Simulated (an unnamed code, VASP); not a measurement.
**Mg2Si: VASP beside the unnamed code**

The input INCAR:

```
  PREC = Accurate
  ENCUT = 600
  EDIFF = 1E-6
  ISMEAR = 0
  SIGMA = 0.01
  LREAL = False
  LASPH = True
  NELM = 120
  ALGO = Normal
  ISIF = 2
  LWAVE = False
  LCHARG = False
  GGA = PS
  NBANDS = 11
  GGA_COMPAT = False
```

The input KPOINTS:

```
regular mesh
0
Gamma
  6 6 6
```

Contents of POSCAR:

```
Mg2Si
1.0
    0.0000000000      3.1689631853      3.1689631853
    3.1689631853      0.0000000000      3.1689631853
    3.1689631853      3.1689631853      0.0000000000
Si Mg
1 2
Direct
    0.0000000000      0.0000000000      0.0000000000
    0.2500000000      0.2500000000      0.2500000000
    0.7500000000      0.7500000000      0.7500000000
```

Input for the unnamed code:

```yaml
crystal:
  lattice:
    - [0.0, 3.1689631853, 3.1689631853]
    - [3.1689631853, 0.0, 3.1689631853]
    - [3.1689631853, 3.1689631853, 0.0]
  atoms:
    - { symbol: Si, position: [0.0, 0.0, 0.0] }
    - { symbol: Mg, position: [0.25, 0.25, 0.25] }
    - { symbol: Mg, position: [0.75, 0.75, 0.75] }
kpoints:
  mp_grid: { grid: [6, 6, 6] }
hamiltonian:
  xc: pbesol
scf:
  occupations: { method: fixed }
  n_extra_bands: 4
output:
  forces: true
  stress: true
  eigenvalues: true
```

Alike in both runs: task single point; functional PBEsol; k mesh 6 × 6 × 6; no spin polarisation.

|  | VASP | unnamed code |
| --- | --- | --- |
| version | VASP 6.6.1 | unnamed code |
| potentials or method | VASP PAW PBE potentials, release 64 (Si, Mg) | plane waves |
| plane-wave cutoff (eV) | 600 | 420 |
| occupations | gaussian, width 0.01 eV | fixed |
| valence electrons in the cell | 8 | 24 |

```csv
,VASP,unnamed code,unnamed code less VASP
gap on the k mesh at the Fermi level (eV),0.11,0.11,+0.003
pressure (GPa),-0.4,-0.3,+0.03
```

VASP's potentials were made for PBE, not for PBEsol. VASP's potentials hold 8 valence electrons a cell and the unnamed code's 24, so a difference there can come from the potentials and not from the codes. The unnamed code's warnings: metallic iterate.

Time and hardware:

|  | VASP | unnamed code |
| --- | --- | --- |
| wall time | not given | 2.5 s |
| run on | 1 core | 4 threads |
| processor | AMD EPYC 7R13 (Zen 3) | not recorded |
| launch command | `mpirun -np 1 vasp_std > vasp.out` | `dft run input.yaml --threads 4 --pin off --max-ram 3686MiB --backend cpu --events-out ev --progress --plain --runs-dir out` |

Each time is that of a single run on a shared host, so it is rough. A run may also have computed things that aren't shown. The unnamed code was a development build. These times show the scale of the cost.
